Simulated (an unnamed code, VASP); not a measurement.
## Two plane-wave programs on Al95BN96

```
Al N B
1.0
    12.51903    0.00000    0.00000
    -6.25951   10.84180    0.00000
     0.00000    0.00000   15.05221
Al N B
95 96 1
Direct
  0.16667 0.08333 0.16641
  0.08333 0.16667 0.33308
  0.16667 0.08333 0.49975
  0.08333 0.16667 0.66641
  0.16667 0.08333 0.83308
  0.08333 0.16667 0.99975
  0.16667 0.33333 0.16641
  0.08333 0.41667 0.33308
  0.16667 0.33333 0.49975
  0.08333 0.41667 0.66641
  0.16667 0.33333 0.83308
  0.08333 0.41667 0.99975
  0.16667 0.58333 0.16641
  0.08333 0.66667 0.33308
  0.16667 0.58333 0.49975
  0.08333 0.66667 0.66641
  0.16667 0.58333 0.83308
  0.08333 0.66667 0.99975
  0.16667 0.83333 0.16641
  0.08333 0.91667 0.33308
  0.16667 0.83333 0.49975
  0.08333 0.91667 0.66641
  0.16667 0.83333 0.83308
  0.08333 0.91667 0.99975
  0.41667 0.08333 0.16641
  0.33333 0.16667 0.33308
  0.41667 0.08333 0.49975
  0.33333 0.16667 0.66641
  0.41667 0.08333 0.83308
  0.33333 0.16667 0.99975
  0.41667 0.33333 0.16641
  0.33333 0.41667 0.33308
  0.41667 0.33333 0.49975
  0.33333 0.41667 0.66641
  0.41667 0.33333 0.83308
  0.33333 0.41667 0.99975
  0.41667 0.58333 0.16641
  0.33333 0.66667 0.33308
  0.41667 0.58333 0.49975
  0.33333 0.66667 0.66641
  0.41667 0.58333 0.83308
  0.33333 0.66667 0.99975
  0.41667 0.83333 0.16641
  0.33333 0.91667 0.33308
  0.41667 0.83333 0.49975
  0.33333 0.91667 0.66641
  0.41667 0.83333 0.83308
  0.33333 0.91667 0.99975
  0.66667 0.08333 0.16641
  0.58333 0.16667 0.33308
  0.66667 0.08333 0.49975
  0.58333 0.16667 0.66641
  0.66667 0.08333 0.83308
  0.58333 0.16667 0.99975
  0.66667 0.33333 0.16641
  0.58333 0.41667 0.33308
  0.66667 0.33333 0.49975
  0.58333 0.41667 0.66641
  0.66667 0.33333 0.83308
  0.58333 0.41667 0.99975
  0.66667 0.58333 0.16641
  0.58333 0.66667 0.33308
  0.58333 0.66667 0.66641
  0.66667 0.58333 0.83308
  0.58333 0.66667 0.99975
  0.66667 0.83333 0.16641
  0.58333 0.91667 0.33308
  0.66667 0.83333 0.49975
  0.58333 0.91667 0.66641
  0.66667 0.83333 0.83308
  0.58333 0.91667 0.99975
  0.91667 0.08333 0.16641
  0.83333 0.16667 0.33308
  0.91667 0.08333 0.49975
  0.83333 0.16667 0.66641
  0.91667 0.08333 0.83308
  0.83333 0.16667 0.99975
  0.91667 0.33333 0.16641
  0.83333 0.41667 0.33308
  0.91667 0.33333 0.49975
  0.83333 0.41667 0.66641
  0.91667 0.33333 0.83308
  0.83333 0.41667 0.99975
  0.91667 0.58333 0.16641
  0.83333 0.66667 0.33308
  0.91667 0.58333 0.49975
  0.83333 0.66667 0.66641
  0.91667 0.58333 0.83308
  0.83333 0.66667 0.99975
  0.91667 0.83333 0.16641
  0.83333 0.91667 0.33308
  0.91667 0.83333 0.49975
  0.83333 0.91667 0.66641
  0.91667 0.83333 0.83308
  0.83333 0.91667 0.99975
  0.16667 0.08333 0.29359
  0.08333 0.16667 0.12692
  0.16667 0.08333 0.62692
  0.08333 0.16667 0.46025
  0.16667 0.08333 0.96025
  0.08333 0.16667 0.79359
  0.16667 0.33333 0.29359
  0.08333 0.41667 0.12692
  0.16667 0.33333 0.62692
  0.08333 0.41667 0.46025
  0.16667 0.33333 0.96025
  0.08333 0.41667 0.79359
  0.16667 0.58333 0.29359
  0.08333 0.66667 0.12692
  0.16667 0.58333 0.62692
  0.08333 0.66667 0.46025
  0.16667 0.58333 0.96025
  0.08333 0.66667 0.79359
  0.16667 0.83333 0.29359
  0.08333 0.91667 0.12692
  0.16667 0.83333 0.62692
  0.08333 0.91667 0.46025
  0.16667 0.83333 0.96025
  0.08333 0.91667 0.79359
  0.41667 0.08333 0.29359
  0.33333 0.16667 0.12692
  0.41667 0.08333 0.62692
  0.33333 0.16667 0.46025
  0.41667 0.08333 0.96025
  0.33333 0.16667 0.79359
  0.41667 0.33333 0.29359
  0.33333 0.41667 0.12692
  0.41667 0.33333 0.62692
  0.33333 0.41667 0.46025
  0.41667 0.33333 0.96025
  0.33333 0.41667 0.79359
  0.41667 0.58333 0.29359
  0.33333 0.66667 0.12692
  0.41667 0.58333 0.62692
  0.33333 0.66667 0.46025
  0.41667 0.58333 0.96025
  0.33333 0.66667 0.79359
  0.41667 0.83333 0.29359
  0.33333 0.91667 0.12692
  0.41667 0.83333 0.62692
  0.33333 0.91667 0.46025
  0.41667 0.83333 0.96025
  0.33333 0.91667 0.79359
  0.66667 0.08333 0.29359
  0.58333 0.16667 0.12692
  0.66667 0.08333 0.62692
  0.58333 0.16667 0.46025
  0.66667 0.08333 0.96025
  0.58333 0.16667 0.79359
  0.66667 0.33333 0.29359
  0.58333 0.41667 0.12692
  0.66667 0.33333 0.62692
  0.58333 0.41667 0.46025
  0.66667 0.33333 0.96025
  0.58333 0.41667 0.79359
  0.66667 0.58333 0.29359
  0.58333 0.66667 0.12692
  0.66667 0.58333 0.62692
  0.58333 0.66667 0.46025
  0.66667 0.58333 0.96025
  0.58333 0.66667 0.79359
  0.66667 0.83333 0.29359
  0.58333 0.91667 0.12692
  0.66667 0.83333 0.62692
  0.58333 0.91667 0.46025
  0.66667 0.83333 0.96025
  0.58333 0.91667 0.79359
  0.91667 0.08333 0.29359
  0.83333 0.16667 0.12692
  0.91667 0.08333 0.62692
  0.83333 0.16667 0.46025
  0.91667 0.08333 0.96025
  0.83333 0.16667 0.79359
  0.91667 0.33333 0.29359
  0.83333 0.41667 0.12692
  0.91667 0.33333 0.62692
  0.83333 0.41667 0.46025
  0.91667 0.33333 0.96025
  0.83333 0.41667 0.79359
  0.91667 0.58333 0.29359
  0.83333 0.66667 0.12692
  0.91667 0.58333 0.62692
  0.83333 0.66667 0.46025
  0.91667 0.58333 0.96025
  0.83333 0.66667 0.79359
  0.91667 0.83333 0.29359
  0.83333 0.91667 0.12692
  0.91667 0.83333 0.62692
  0.83333 0.91667 0.46025
  0.91667 0.83333 0.96025
  0.83333 0.91667 0.79359
  0.66667 0.58333 0.49975
```

Alike in both runs: task relaxation of the atoms; functional PBE; k mesh 1 × 1 × 1; no spin polarisation.

```csv
,VASP,unnamed code
version,VASP 6.6.1,unnamed code
potentials or method,"VASP PAW PBE potentials, release 64 (Al, N, B)",plane-wave PAW DFT
plane-wave cutoff (eV),520,420
occupations,"gaussian, width 0.01 eV",fixed
valence electrons in the cell,768,768
```

The unnamed code gave:

- gap on the k mesh at the Fermi level, each at its own relaxed structure (eV): 3.99

Q: What did VASP give for the same quantities?

A: gap on the k mesh at the Fermi level, each at its own relaxed structure (eV): 4.00.

How long it took:

- unnamed code: 74 s of wall time on 8 threads of an Intel Xeon Platinum 8488C (Sapphire Rapids), started by `dft run input.yaml --threads 8 --pin off --max-ram 18841MiB --backend cpu --events-out ev --progress --plain --runs-dir out`.

Each time is that of a single run on a host shared with other jobs, which can slow it. The unnamed code's time covers its whole relaxation, of 6 steps. The unnamed code was a development build. These times show the scale of the cost.
